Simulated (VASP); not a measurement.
# Fe7Co in VASP: further runs

The runs below take Fe7Co through single point, with PBEsol.

Program: VASP 6.6.1. These are calculated values, not measurements. Logs are shortened: lines on timing, memory, paths and dates and some standing lists are left out, and cuts for length are marked.

## 1. The cell of the first run

The cell holds a disordered packing, 24 atoms: a = 6.576 Å, b = 6.304 Å, c = 6.604 Å, α = 93.62°, β = 88.42°, γ = 94.03°.

## 2. Single point, PBEsol

Contents of INCAR:

```
SYSTEM = Fe7Co
  PREC = Accurate
  ENCUT = 400
  EDIFF = 1E-6
  ISMEAR = -1
  SIGMA = 0.0922
  LREAL = Auto
  LASPH = .True.
  NELM = 120
  ALGO = Normal
  ISIF = 2
  LWAVE = .False.
  LCHARG = .False.
  GGA = PS
  ISYM = -1
  NBANDS = 116
  GGA_COMPAT = .False.
```

Contents of KPOINTS:

```
explicit points
1
Reciprocal
  0.25000000   0.25000000   0.25000000 1
```

Contents of POSCAR:

```
Fe7Co
1.0
    6.5711100000     -0.2250530000      0.0875820000
   -0.2250530000      6.2965610000     -0.2020190000
    0.0875820000     -0.2020190000      6.5998730000
Fe Co
21 3
Direct
    0.9519816608      0.2873107291      0.8955256818
    0.7150584451      0.2080475357      0.5963100057
    0.7841933450      0.5172731814      0.4530171701
    0.3241314909      0.4705556646      0.9189020911
    0.3885769142      0.8199475364      0.0771277929
    0.4293910075      0.3839795485      0.5822566951
    0.0519306542      0.0442820107      0.1753757409
    0.4053014240      0.0116139988      0.4850828401
    0.8686662927      0.9479445308      0.7321024624
    0.1990539628      0.0752346548      0.8625322465
    0.0887775409      0.8204873368      0.3731377432
    0.6974367110      0.5213949491      0.7907121522
    0.5767651600      0.1913052594      0.9297516863
    0.0083035086      0.4220878818      0.1916817996
    0.6977568257      0.8515850754      0.3612833803
    0.0413942485      0.2082780845      0.4867946306
    0.3026357258      0.2784581776      0.1858281819
    0.4840454625      0.7931965577      0.7563230544
    0.6594480943      0.5506144854      0.1337543624
    0.7233801626      0.8724006686      0.0247855420
    0.7671076900      0.1721087821      0.2541570752
    0.0254714511      0.6772682031      0.0068910727
    0.1472111629      0.6025006304      0.6944329878
    0.3449521321      0.6265848787      0.3280057742
```

Potentials or basis: VASP PAW PBE potentials, release 64 (Fe, Co).

Command:

```
cat potpaw_PBE.64/Fe/POTCAR potpaw_PBE.64/Co/POTCAR > POTCAR
mpirun -np 1 vasp_std > vasp.out
```

OUTCAR:

```text
SYSTEM = Fe7Co
   PREC = Accurate
   ENCUT = 400
   EDIFF = 1E-6
   ISMEAR = -1
   LREAL = Auto
   LASPH = .True.
   NELM = 120
   ISIF = 2
   GGA = PS
   ISYM = -1

 ion  position               nearest neighbor table
   1  0.952  0.287  0.896-  14 2.11  10 2.17   9 2.37  12 2.45  13 2.51  22 2.54   2 2.55   7 2.60
                             4 2.64  23 2.69  21 2.75  16 2.77  19 2.98  17 3.04  20 3.08
   2  0.715  0.208  0.596-   9 2.23   3 2.23  16 2.25   6 2.25  21 2.28  12 2.30  13 2.36   8 2.42
                             1 2.55  15 2.65
   3  0.784  0.517  0.453-   2 2.23  12 2.29  19 2.31  14 2.32  15 2.34  21 2.47   6 2.57  16 2.69
                            11 2.73  23 2.91
   4  0.324  0.471  0.919-  23 2.15  17 2.20   6 2.35   5 2.39  22 2.47  13 2.51  18 2.51  10 2.58
                            12 2.58   1 2.64  19 2.66  14 2.72  24 2.82
   5  0.389  0.820  0.077-  24 2.12  18 2.19  20 2.22   4 2.39  22 2.54  19 2.60  10 2.61  11 2.74
                             7 2.75  13 2.79  15 2.79   8 2.88  17 3.02
   6  0.429  0.384  0.582-   2 2.25  12 2.35   4 2.35   8 2.39  24 2.44  23 2.46   3 2.57  18 2.76
                            16 2.78  17 2.80  13 2.88  10 3.06
   7  0.052  0.044  0.175-  11 2.01  21 2.13  17 2.13  16 2.24  10 2.27  14 2.41  22 2.50  20 2.55
                             1 2.60   5 2.75  15 2.84
   8  0.405  0.012  0.485-  15 2.34   6 2.39  18 2.42   2 2.42  11 2.44  24 2.59  16 2.77  17 2.80
                            10 2.82   5 2.88  21 2.94
   9  0.869  0.948  0.732-  20 2.20   2 2.23   1 2.37  10 2.42  16 2.56  18 2.65  15 2.74  13 2.79
                            22 2.83  11 2.84  12 2.89  23 2.94
  10  0.199  0.075  0.863-   1 2.17   7 2.27   9 2.42  17 2.51   4 2.58  13 2.58   5 2.61  18 2.72
                             8 2.82  22 2.89  16 2.91   6 3.06  23 3.11
  11  0.089  0.820  0.373-   7 2.01  24 2.15   8 2.44  16 2.55  22 2.56  15 2.60  23 2.65   3 2.73
                            14 2.74   5 2.74   9 2.84
  12  0.697  0.521  0.791-  19 2.27   3 2.29   2 2.30  18 2.32   6 2.35  13 2.40   1 2.45   4 2.58
                            20 2.62  22 2.71   9 2.89  23 3.02
  13  0.577  0.191  0.930-   2 2.36  12 2.40  20 2.41  17 2.50   1 2.51   4 2.51  21 2.52  10 2.58
                            19 2.59  18 2.73   9 2.79   5 2.79   6 2.88
  14  0.008  0.422  0.192-  22 2.07   1 2.11  17 2.19  21 2.21   3 2.32   7 2.41  16 2.46  19 2.53
                            24 2.63   4 2.72  11 2.74
  15  0.698  0.852  0.361-  21 2.20  20 2.24   8 2.34   3 2.34  19 2.35  11 2.60  24 2.64   2 2.65
                             9 2.74   5 2.79   7 2.84  18 2.96
  16  0.041  0.208  0.487-   7 2.24   2 2.25  21 2.39  14 2.46  11 2.55   9 2.56  17 2.63   3 2.69
                             1 2.77   8 2.77   6 2.78  23 2.81  10 2.91
  17  0.303  0.278  0.186-   7 2.13  14 2.19   4 2.20  24 2.33  13 2.50  10 2.51  16 2.63   6 2.80
                             8 2.80  19 2.83   5 3.02   1 3.04
  18  0.484  0.793  0.756-   5 2.19  12 2.32  20 2.41   8 2.42  23 2.48   4 2.51   9 2.65  10 2.72
                            13 2.73   6 2.76  15 2.96  24 3.09
  19  0.659  0.551  0.134-  20 2.20  12 2.27   3 2.31  15 2.35  24 2.46  14 2.53  13 2.59   5 2.60
                            22 2.61   4 2.66  21 2.71  17 2.83   1 2.98
  20  0.723  0.872  0.025-   9 2.20  19 2.20   5 2.22  15 2.24  21 2.35  22 2.41  18 2.41  13 2.41
                             7 2.55  12 2.62   1 3.08
  21  0.767  0.172  0.254-   7 2.13  15 2.20  14 2.21   2 2.28  20 2.35  16 2.39   3 2.47  13 2.52
                            19 2.71   1 2.75   8 2.94
  22  0.025  0.677  0.007-  14 2.07  23 2.23  20 2.41   4 2.47   7 2.50   5 2.54   1 2.54  11 2.56
                            19 2.61  12 2.71   9 2.83  10 2.89  24 3.07
  23  0.147  0.603  0.694-   4 2.15  22 2.23   6 2.46  18 2.48  11 2.65   1 2.69  24 2.72  16 2.81
                             3 2.91   9 2.94  12 3.02  10 3.11
  24  0.345  0.627  0.328-   5 2.12  11 2.15  17 2.33   6 2.44  19 2.46   8 2.59  14 2.63  15 2.64
                            23 2.72   4 2.82  22 3.07  18 3.09

IMPORTANT INFORMATION: All symmetrisations will be switched off!
NOSYMM: (Re-)initialisation of all symmetry stuff for point group C_1.

----------------------------------------------------------------------------------------

                                     Primitive cell

  volume of cell :     272.4296

  direct lattice vectors                    reciprocal lattice vectors
     6.571110000 -0.225053000  0.087582000     0.152390551  0.005387183 -0.001857362
    -0.225053000  6.296561000 -0.202019000     0.005387183  0.159163419  0.004800428
     0.087582000 -0.202019000  6.599873000    -0.001857362  0.004800428  0.151689654

  length of vectors
     6.575546068  6.303819553  6.603544949     0.152497054  0.159326896  0.151776958

  position of ions in fractional coordinates (direct lattice)
     0.951981661  0.287310729  0.895525682
     0.715058445  0.208047536  0.596310006
     0.784193345  0.517273181  0.453017170
     0.324131491  0.470555665  0.918902091
     0.388576914  0.819947536  0.077127793
     0.429391008  0.383979549  0.582256695
[... 16 lines left out ...]
     0.147211163  0.602500630  0.694432988
     0.344952132  0.626584879  0.328005774

  ion indices of the primitive-cell ions
   primitive index   ion index
                 1           1
                 2           2
                 3           3
                 4           4
                 5           5
                 6           6
[... 16 lines left out ...]
                23          23
                24          24

----------------------------------------------------------------------------------------

 KPOINTS: explicit points

Read explicit list of k-points.

 Found      1 k-points:

 Following reciprocal coordinates:
            Coordinates               Weight
  0.250000  0.250000  0.250000      1.000000
   k-points           NKPTS =      1   k-points in BZ     NKDIM =      1   number of bands    NBANDS=    116
   number of dos      NEDOS =    301   number of ions     NIONS =     24
   total plane-waves  NPLWV =  96768
   dimension x,y,z NGX =    48 NGY =   42 NGZ =   48
   dimension x,y,z NGXF=    96 NGYF=   84 NGZF=   96
   ions per type =              21   3
   NGX,Y,Z   is equivalent  to a cutoff of  12.14, 11.08, 12.08 a.u.
   NGXF,Y,Z  is equivalent  to a cutoff of  24.27, 22.15, 24.17 a.u.
 SYSTEM =  Fe7Co
   PREC   = accura    normal or accurate (medium, high low for compatibility)
   ISTART =      0    job   : 0-new  1-cont  2-samecut
   ICHARG =      2    charge: 1-file 2-atom 10-const
   ISPIN  =      1    spin polarized calculation?
   LNONCOLLINEAR =      F non collinear calculations
   LSORBIT =      F    spin-orbit coupling
   LASPH  =      T    aspherical Exc in radial PAW
   ENCUT  =  400.0 eV  29.40 Ry    5.42 a.u.  10.72 10.28 10.77*2*pi/ulx,y,z
   NELM   =    120;   NELMIN=  2; NELMDL= -5     # of ELM steps
   EDIFF  = 0.1E-05   stopping-criterion for ELM
   LREAL  =      T    real-space projection
   EDIFFG = 0.1E-04   stopping-criterion for IOM
   NSW    =      0    number of steps for IOM
   IBRION =     -1    ionic relax: 0-MD 1-quasi-New 2-CG
   NFREE  =      0    steps in history (QN), initial steepest desc. (CG)
   ISIF   =      2    stress and relaxation
   ISYM   =     -1    0-nonsym 1-usesym 2-fastsym
   POTIM  = 0.5000    time-step for ionic-motion
   TEBEG  =    0.0;   TEEND  =   0.0 temperature during run
   PSTRESS=    0.0 pullay stress
   NELECT =     195.0000    total number of electrons
   NUPDOWN=      -1.0000    fix difference up-down
   EMIN   =  10.00;   EMAX   =-10.00  energy-range for DOS
   EFERMI =   0.00;   METHOD = LEGACY
   ISMEAR =    -1;   SIGMA  =   0.09  broadening in eV -4-tet -1-fermi 0-gaus
   EFERMI_NEDOS =   21; number of points for ismear=-14 and -15
   IALGO  =     38    algorithm
   IMIX   =      4    mixing-type and parameters
     AMIX     =   0.40;   BMIX     =  1.00
     AMIX_MAG =   1.60;   BMIX_MAG =  1.00
  volume/ion in A,a.u.               =      11.35        76.60
  Fermi-wavevector in a.u.,A,eV,Ry     =   1.464429  2.767369 29.178401  2.144552
  Thomas-Fermi vector in A             =   2.580406
   LORBIT       =      0    0 simple, 1 ext, 2 COOP (PROOUT), +10 PAW based schemes
   GGA     = PS    functional components
   LHFCALC =     F    Hartree Fock is set to
   AEXX    =    0.0000 exact exchange contribution
   IVDW    =     0    specifies the selected vdW correction
   LEPSILON=     F    determine dielectric tensor
   LRPA    =     F    only Hartree local field effects (RPA)
 non-spin polarized calculation
  energy-cutoff  :      400.00
  volume of cell :      272.43
 maximum number of plane-waves:      4922
 NGX is ok and might be reduce to    42
   NGX = 21   NGY = 21   NGZ = 21

 number of electron     195.0000017 magnetization

 Free energy of the ion-electron system (eV)
  ---------------------------------------------------
  ext. energy  EPLUGINS =         0.00000000
  ---------------------------------------------------
  free energy    TOTEN  =      -197.59063738 eV

  energy without entropy =     -196.18402592  energy(sigma->0) =     -196.88733165

 E-fermi :   6.1943     XC(G=0): -13.2349

 val. band max:        6.1493741288   @ k =   0.2500   0.2500   0.2500
 cond. band min:       6.1946063760   @ k =   0.2500   0.2500   0.2500
 fundamental gap:      0.0452322472
 Fermi energy:         6.1942579069

 k-point     1 :       0.2500    0.2500    0.2500
  band No.  band energies     occupation
      1      -1.5370      2.00000
      2      -0.1139      2.00000
      3      -0.0057      2.00000
      4       0.3383      2.00000
      5       1.0716      2.00000
      6       1.3397      2.00000
[... 101 lines left out ...]
    108       6.5602      0.03709
    109       6.5991      0.02447
 [bands above 109 left out]

------------------------ aborting loop because EDIFF is reached ----------------------------------------

  FORCE on cell =-STRESS in cart. coord.  units (eV):
  Direction    XX          YY          ZZ          XY          YZ          ZX
  --------------------------------------------------------------------------------------
  -------------------------------------------------------------------------------------
  Total      -24.9019578    -23.3976354    -12.8505858     -6.4660638     -8.4990863     -2.1493195
  in kB     -146.4501565   -137.6031315    -75.5751943    -38.0273739    -49.9837216    -12.6402981
  external PRESSURE =    -119.8761608 kB  Pullay stress =       0.0000000 kB

 VOLUME and BASIS-vectors are now :
 -----------------------------------------------------------------------------
  energy-cutoff  :      400.00
  volume of cell :      272.43
      direct lattice vectors                 reciprocal lattice vectors
     6.571110000 -0.225053000  0.087582000     0.152390551  0.005387183 -0.001857362
    -0.225053000  6.296561000 -0.202019000     0.005387183  0.159163419  0.004800428
     0.087582000 -0.202019000  6.599873000    -0.001857362  0.004800428  0.151689654

 POSITION                                       TOTAL-FORCE (eV/Angst)
 -----------------------------------------------------------------------------------
      6.26935      1.41391      5.93569        -0.984030      0.208728     -1.250184
      4.70413      1.02859      3.95617        -0.470095     -1.226859      0.624398
      5.07628      2.98904      2.95404         0.958649      0.446142     -0.344968
      2.10448      2.70430      5.99796         1.745137     -0.358106      0.130985
      2.37561      5.05982      0.37742        -0.624660      2.157041      0.243647
      2.78615      2.20349      3.80286        -0.738065     -0.090411     -0.528266
[... 16 lines left out ...]
      0.89257      3.62026      4.47435        -1.205971      0.424315     -2.013589
      2.15443      3.80143      2.06843         0.428596     -1.549472      2.019886
 -----------------------------------------------------------------------------------
    total drift:                                0.000346     -0.008045      0.001195

  FREE ENERGIE OF THE ION-ELECTRON SYSTEM (eV)
  ---------------------------------------------------
  free  energy   TOTEN  =      -197.5906373753 eV

  energy  without entropy=     -196.1840259155  energy(sigma->0) =     -196.88733165
```

Wall time 2.4 min (1 thread of Intel Xeon 6975P-C (Granite Rapids), shared host); peak memory 0.3 GiB.

What came out:

```
Free energy            : -197.5906 eV
Pressure               : -12.0 GPa
Largest force          : 3.385 eV/Å
Band gap on the k mesh : zero (an odd number of electrons rules out a gap without spin polarisation)
```

Forces in eV/Å, atoms in the order of the input:
```
Fe  -0.984  0.209 -1.250
Fe  -0.470 -1.227  0.624
Fe   0.959  0.446 -0.345
Fe   1.745 -0.358  0.131
Fe  -0.625  2.157  0.244
Fe  -0.738 -0.090 -0.528
Fe  -0.428 -0.979 -2.107
Fe  -0.339  0.228 -0.013
Fe   0.325 -1.284 -1.148
Fe   1.736 -0.487 -0.860
Fe  -0.875 -0.358  1.424
Fe   0.402  0.846  0.351
Fe  -0.556 -0.419  0.184
Fe   1.007  0.663  2.243
Fe  -0.688 -0.318  1.335
Fe   1.360  0.610  1.383
Fe   2.606 -1.078  0.936
Fe  -0.007  0.128 -1.498
Fe  -0.845 -1.362  0.386
Fe   1.009  0.759 -0.660
Fe  -3.129  1.202 -0.472
Co  -0.688  1.837 -0.365
Co  -1.206  0.424 -2.014
Co   0.429 -1.549  2.020
```

Levels at points of the mesh, in eV from the Fermi level:
```tsv
k point	band 94	band 95	band 96	band 97	band 98	band 99	band 100	band 101
(0.25, 0.25, 0.25)	-0.16	-0.12	-0.06	-0.04	0.00	0.05	0.09	0.13
```

Caveat: the atoms stand as in a frame of molecular dynamics; the PAW data sets were made with another functional, which shifts forces and pressure a little; the run has no spin polarisation.

## 3. Single point, PBEsol

Contents of INCAR:

```
  ALGO = Normal
  EDIFF = 1E-6
  ENCUT = 400
  GGA = PS
  GGA_COMPAT = False
  ISIF = 2
  ISMEAR = -1
  ISYM = -1
  LASPH = True
  LCHARG = False
  LREAL = Auto
  LWAVE = False
  NBANDS = 116
  NELM = 120
  PREC = Accurate
  SIGMA = 0.0922
```

KPOINTS is that of step 2.

Contents of POSCAR:

```
Fe7Co
1.0
    6.5711100000     -0.2250530000      0.0875820000
   -0.2250530000      6.2965610000     -0.2020190000
    0.0875820000     -0.2020190000      6.5998730000
Fe Co
21 3
Direct
    0.9337181259      0.2925486202      0.8884865631
    0.6989331532      0.2149036257      0.6084021090
    0.7646776970      0.5502773017      0.4643453697
    0.3534564268      0.4662482719      0.9093365265
    0.3956653626      0.8204096439      0.0898019056
    0.4200965024      0.3818504491      0.5788547983
    0.0654811719      0.0538498337      0.1732214722
    0.4026370735      0.0084394340      0.4831908380
    0.8819103789      0.9321989163      0.6814990861
    0.2182872949      0.0770131864      0.8552810166
    0.0502816564      0.8245845546      0.3834684363
    0.6933866443      0.5214401055      0.7885381461
    0.5682824076      0.1827248618      0.9220794982
    0.0282289254      0.3985743620      0.1931787548
    0.6961084677      0.8775879491      0.3856555828
    0.0669306275      0.1946244389      0.4984962463
    0.3223405045      0.2756843212      0.2014189129
    0.5005812451      0.7875518917      0.7418817815
    0.6395356737      0.5143057813      0.1277865084
    0.7504553089      0.8853998201      0.0224075841
    0.7523415654      0.1925373859      0.2648595861
    0.0121341727      0.6971240522      0.0037436431
    0.1370704560      0.5872778631      0.6553926692
    0.3489649288      0.6092871320      0.3429924380
```

Potentials or basis: VASP PAW PBE potentials, release 64 (Fe, Co).

Command:

```
cat potpaw_PBE.64/Fe/POTCAR potpaw_PBE.64/Co/POTCAR > POTCAR
mpirun -np 1 vasp_std > vasp.out
```

Run time: 2.6 min. Hardware: 1 thread of Intel Xeon 6975P-C (Granite Rapids), shared host; peak memory 0.3 GiB.

It converged, with:

- Free energy: -199.1177 eV
- Pressure: -16.5 GPa
- Largest force: 3.356 eV/Å
- Band gap on the k mesh: zero (an odd number of electrons rules out a gap without spin polarisation)

Forces on the atoms (eV/Å):
```
Fe   0.533 -0.772 -0.306
Fe   1.014 -1.511 -1.120
Fe   1.245 -0.192 -0.883
Fe  -0.665  0.297  0.536
Fe  -0.096  1.474 -0.282
Fe  -0.776 -0.376 -0.453
Fe  -1.000 -1.601 -1.883
Fe  -0.998  0.218  0.357
Fe  -0.064 -1.019  0.656
Fe   0.661 -0.095 -0.630
Fe   1.216 -1.321  0.769
Fe   0.576  0.750  1.049
Fe  -0.309 -0.550  0.994
Fe  -0.139  3.136  1.187
Fe  -1.243 -0.857 -0.775
Fe   0.225  0.573  1.028
Fe   2.465 -0.768  0.194
Fe  -0.538  0.961 -0.419
Fe   0.465  0.552  0.510
Fe  -1.086  0.351 -0.105
Fe  -1.053  0.493 -0.708
Co   0.650 -0.378 -0.434
Co  -0.665  0.266 -0.103
Co  -0.419  0.369  0.820
```

Stress tensor (GPa, compression positive):
```
-18.54  -4.48   0.05
 -4.48 -17.00  -3.57
  0.05  -3.57 -13.83
```

Levels at points of the mesh, in eV from the Fermi level:
```csv
k point,band 94,band 95,band 96,band 97,band 98,band 99,band 100,band 101,band 102,band 103
"(0.25, 0.25, 0.25)",-0.17,-0.12,-0.08,-0.04,0.00,0.07,0.09,0.12,0.18,0.19
```

Caveat: the atoms stand as in a frame of molecular dynamics; the PAW data sets were made with another functional, which shifts forces and pressure a little; the run has no spin polarisation. Spin polarisation is off, so any magnetic state and its effect on volume and gap are missing.
